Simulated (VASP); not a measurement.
A run of VASP 6.6.1:

Contents of POSCAR:

```
LaMg
1.0
    3.9915021726      0.0000000000      0.0000000000
    0.0000000000      3.9915021726      0.0000000000
    0.0000000000      0.0000000000      3.9915021726
La Mg
1 1
Direct
    0.5000000000      0.5000000000      0.5000000000
    0.0000000000      0.0000000000      0.0000000000
```

INCAR.step1

```
SYSTEM = LaMg
PREC = Accurate ; ENCUT = 520
ISMEAR = 1 ; SIGMA = 0.1
LREAL = .FALSE. ; LASPH = .TRUE.
NELM = 100 ; NBANDS = 14
GGA = PE ; ALGO = Normal
EDIFF = 1E-4 ; LWAVE = .TRUE.
LCHARG = .FALSE.
```

INCAR.step2

```
SYSTEM = LaMg
PREC = Accurate ; ENCUT = 520
EDIFF = 1E-6 ; ISMEAR = 1
SIGMA = 0.1 ; LREAL = .FALSE.
LASPH = .TRUE. ; NELM = 100
ALGO = Normal ; ISIF = 2
LWAVE = .FALSE. ; LCHARG = .FALSE.
METAGGA = R2SCAN ; LMIXTAU = .TRUE.
NBANDS = 14 ; ISTART = 1
```

Contents of KPOINTS:

```
regular mesh
0
G
  6 6 6
  0 0 0
```

Potentials or basis: VASP PAW PBE potentials, release 64 (La, Mg).

Launch:

```console
$ cat potpaw_PBE.64/La/POTCAR potpaw_PBE.64/Mg/POTCAR > POTCAR
$ cp INCAR.step1 INCAR
$ mpirun -np 1 vasp_std > vasp.out
$ cp INCAR.step2 INCAR
$ mpirun -np 1 vasp_std > vasp.out
```

Hardware: 1 thread of AMD EPYC 9R45 96-Core Processor (Zen 5), on a shared host.

Problem. Estimate the wall time of this run.

Solution. Wall time 66 s on 1 thread of AMD EPYC 9R45 96-Core Processor (Zen 5), with other jobs on the host, peak memory 0.16 GiB. Counts: k points 20.
